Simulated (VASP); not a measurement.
Here is a VASP 6.6.1 calculation.

The input INCAR:

```
PREC = Accurate
ENCUT = 520
EDIFF = 1E-6
ISMEAR = -1
SIGMA = 0.1
LREAL = F
LASPH = T
NELM = 80
ALGO = Normal
ISIF = 2
LWAVE = F
LCHARG = F
GGA = RE
NBANDS = 12
```

File KPOINTS:

```
regular mesh
0
Gamma
  15 15 15
```

File POSCAR:

```
Mn
1.0
    2.2973690587      0.0000000000      0.0000000000
    0.0000000000      2.2973690587      0.0000000000
    0.0000000000      0.0000000000      2.2973690587
Mn
1
Direct
    0.0000000000      0.0000000000      0.0000000000
```

Potentials or basis: VASP PAW PBE potentials, release 64 (Mn_pv).

The run is started by

```sh
$ cat potpaw_PBE.64/Mn_pv/POTCAR > POTCAR
$ mpirun -np 1 vasp_std > vasp.out
```

Q: Predict the pressure.

A: 0.2 GPa.

Caveat: the PAW data sets were made with another functional, which shifts forces and pressure a little; the run has no spin polarisation. Spin polarisation is off, so any magnetic state and its effect on volume and gap are missing.

Cost: the revPBE single point behind this took 11 s on one MPI rank of Intel Xeon Platinum 8488C (Sapphire Rapids). The host was shared, so the time is rough.
